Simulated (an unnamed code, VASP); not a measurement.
## Ge: VASP beside the unnamed code

File INCAR:

```
  ALGO = Normal
  EDIFF = 1E-6
  ENCUT = 520
  GGA = PS
  ISIF = 2
  ISMEAR = 0
  LASPH = True
  LCHARG = True
  LELF = True
  LREAL = False
  LVHAR = True
  LWAVE = False
  NBANDS = 13
  NELM = 60
  PREC = Accurate
  SIGMA = 0.15
```

Contents of KPOINTS:

```
k-points
0
Gamma
  20 20 18
```

Contents of POSCAR:

```
Ge
1.0
    1.3971490000     -2.6005160000     -0.0325064500
    1.3971490000      2.6005160000      0.0325064500
    0.0000000000      0.0337278875      2.6982310000
Ge
1
Direct
    0.5000000000      0.5000000000      0.0000000000
```

Input for the unnamed code:

```yaml
crystal:
  lattice:
    - [1.397149, -2.600516, -0.03250645]
    - [1.397149, 2.600516, 0.03250645]
    - [0.0, 0.0337278875, 2.698231]
  atoms:
    - { symbol: Ge, position: [0.5, 0.5, 0.0] }
basis:
  ecutwfc: 420
kpoints:
  mp_grid: { grid: [20, 20, 18] }
hamiltonian:
  xc: pbesol
scf:
  occupations: { method: gaussian, width: 0.15 }
output:
  forces: true
  stress: true
  eigenvalues: true
```

Change from the starting cell: strain +0.0250 x Voigt [0, 0, 0, 1, 0, 0], atoms carried along.

Alike in both runs: task single point; functional PBEsol; k mesh 20 × 20 × 18; occupations gaussian, width 0.15 eV; no spin polarisation.

|  | VASP | unnamed code |
| --- | --- | --- |
| version | VASP 6.6.1 | unnamed code |
| potentials or method | VASP PAW PBE potentials, release 64 (Ge_d) | scalar-relativistic, plane waves, PAW |
| plane-wave cutoff (eV) | 520 | 420 |
| valence electrons in the cell | 14 | 14 |

```tsv
	VASP	unnamed code	unnamed code less VASP
gap on the k mesh at the Fermi level (eV)	none	none	-
pressure (GPa)	-4.2	-4.1	+0.11
traceless stress, the component that is largest in VASP (GPa)	0.79	0.78	-0.009
```

VASP's potentials were made for PBE, not for PBEsol. A gap of «none» marks a metal or a gap that the smearing closes.

How long it took:

- unnamed code: 44 s of wall time on 1 thread of an Intel Xeon at 2.5 GHz (Skylake/Cascade Lake), started by `dft run input.yaml --threads 1 --pin off --max-ram 2560MiB --backend cpu --events-out ev --progress --plain --runs-dir out`.

Each time is that of a single run on a host shared with other jobs, which can slow it. A run may also have computed things that aren't shown. The unnamed code was a development build.
